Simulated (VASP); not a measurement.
Write the native input for VASP 6.6.1 that does the following.

```yaml
Task: single point
Functional: r2SCAN
Dispersion: D4
Potentials_or_basis: VASP PAW PBE potentials, release 64 (Cu_sv_GW)
Cutoff: 900 eV
k_mesh: 13 × 13 × 13
Occupations: fermi-dirac, width 0.05 eV
Spin: no spin polarisation
Dipole_correction: no
Further_INCAR_settings: ALGO = Normal; EDIFF = 1e-06; NBANDS = 16
```

The system is Cu.

```xyz
1
Lattice="0.0000 1.8430 1.8430 1.8430 0.0000 1.8430 1.8430 1.8430 0.0000" Properties=species:S:1:pos:R:3 pbc="T T T"
Cu    0.0000    0.0000    0.0000
```

These files were run (other wordings do the same):

POSCAR

```
Cu
1.0
    0.0000000000      1.8429501765      1.8429501765
    1.8429501765      0.0000000000      1.8429501765
    1.8429501765      1.8429501765      0.0000000000
Cu
1
Direct
    0.0000000000      0.0000000000      0.0000000000
```

INCAR.step1

```
SYSTEM = Cu
ALGO = Normal
EDIFF = 1E-5
ENCUT = 900
GGA = PE
GGA_COMPAT = .FALSE.
ISMEAR = -1
LASPH = .TRUE.
LCHARG = .FALSE.
LREAL = .FALSE.
LWAVE = .TRUE.
NBANDS = 16
NELM = 120
PREC = Accurate
SIGMA = 0.05
```

INCAR.step2

```
SYSTEM = Cu
ALGO = Normal
EDIFF = 1E-6
ENCUT = 900
GGA_COMPAT = .FALSE.
ISIF = 2
ISMEAR = -1
ISTART = 1
IVDW = 13
LASPH = .TRUE.
LCHARG = .TRUE.
LELF = .TRUE.
LMIXTAU = .TRUE.
LREAL = .FALSE.
LVHAR = .TRUE.
LWAVE = .FALSE.
METAGGA = R2SCAN
NBANDS = 16
NELM = 120
PREC = Accurate
SIGMA = 0.05
VDW_A1 = 0.51559235
VDW_A2 = 5.77342911
VDW_S6 = 1.0
VDW_S8 = 0.6018749
```

KPOINTS

```
k-points
0
G
  13 13 13
  0 0 0
```

Potentials or basis: VASP PAW PBE potentials, release 64 (Cu_sv_GW).

The run is started by

```bash
$ cat potpaw_PBE.64/Cu_sv_GW/POTCAR > POTCAR
$ cp INCAR.step1 INCAR
$ mpirun -np 1 vasp_std > vasp.out
$ cp INCAR.step2 INCAR
$ mpirun -np 1 vasp_std > vasp.out
```

Results of the run:

* Pressure: -13.7 GPa
* Band gap on the k mesh: zero (an odd number of electrons rules out a gap without spin polarisation)
* Dispersion energy per atom: -0.184 eV

Caveat: the cell stands under tension; the PAW data sets were made with another functional, which shifts forces and pressure a little.

Run time: 5.4 min on 1 thread of AMD EPYC 7R43 64-Core Processor (Zen 3), with other jobs on the host, peak memory 0.18 GiB.
